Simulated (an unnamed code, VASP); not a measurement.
**ZnCu in VASP and in the unnamed code**

INCAR

```
SYSTEM = ZnCu
  PREC = Accurate
  ENCUT = 820
  EDIFF = 1E-6
  ISMEAR = -1
  SIGMA = 0.05
  LREAL = .FALSE.
  LASPH = .TRUE.
  NELM = 120
  ALGO = Normal
  ISIF = 2
  LWAVE = .FALSE.
  LCHARG = .TRUE.
  GGA = PE
  LELF = .TRUE.
  LVHAR = .TRUE.
  NBANDS = 22
  GGA_COMPAT = .FALSE.
```

KPOINTS

```
regular mesh
0
G
  11 11 7
  0 0 0
```

Contents of POSCAR:

```
ZnCu
1.0
    1.4679278995     -2.0926095531      0.0000000000
    1.4679278995      2.0926095531      0.0000000000
    0.0000000000      0.0000000000      4.0847831128
Zn Cu
1 1
Direct
    0.5000000000      0.5000000000      0.5000000000
    0.0000000000      0.0000000000      0.0000000000
```

The input input.yaml:

```yaml
crystal:
  lattice:
    - [1.4679278995, -2.0926095531, 0.0]
    - [1.4679278995, 2.0926095531, 0.0]
    - [0.0, 0.0, 4.0847831128]
  atoms:
    - { symbol: Zn, position: [0.5, 0.5, 0.5] }
    - { symbol: Cu, position: [0.0, 0.0, 0.0] }
hamiltonian:
  xc: pbe
  pseudopotentials: { kind: paw }
kpoints:
  mp_grid: { grid: [11, 11, 7] }
scf:
  occupations: { method: fermi_dirac, width: 0.05 }
output:
  forces: true
  stress: true
  eigenvalues: true
  write_density: true
  write_potential: true
  elf: true
  volumetric_format: npy
```

Alike in both runs: task single point; functional PBE; k mesh 11 × 11 × 7; occupations fermi-dirac, width 0.05 eV; no spin polarisation.

|  | VASP | unnamed code |
| --- | --- | --- |
| version | VASP 6.6.1 | unnamed code |
| potentials or method | VASP PAW PBE potentials, release 64 (Zn, Cu_sv_GW) | unnamed-code PAW |
| plane-wave cutoff (eV) | 820 | 420 |
| valence electrons in the cell | 31 | 31 |

The unnamed code gave:

- gap on the k mesh at the Fermi level (eV): none
- pressure (GPa): 5.3
- traceless stress, the component that is largest in VASP (GPa): 0.72

Q: What did VASP give for the same quantities?

A: gap on the k mesh at the Fermi level (eV): none; pressure (GPa): 4.5; traceless stress, the component that is largest in VASP (GPa): 0.73.

A gap of «none» marks a metal or a gap that the smearing closes. The functional is the same, so the differences come from potentials, cutoffs and numerics.

Run times:

|  | VASP | unnamed code |
| --- | --- | --- |
| wall time | not given | 2.8 s |
| run on | 1 core | 2 threads |
| processor | AMD EPYC 7R13 (Zen 3) | Arm Neoverse V1 |
| launch command | `mpirun -np 1 vasp_std > vasp.out` | `dft run input.yaml --threads 2 --pin off --max-ram 5120MiB --backend cpu --events-out ev --progress --plain --runs-dir out` |

Each time is that of a single run on a host shared with other jobs, which can slow it. A run may also have computed things that aren't shown. The unnamed code was a development build. These times show the scale of the cost.
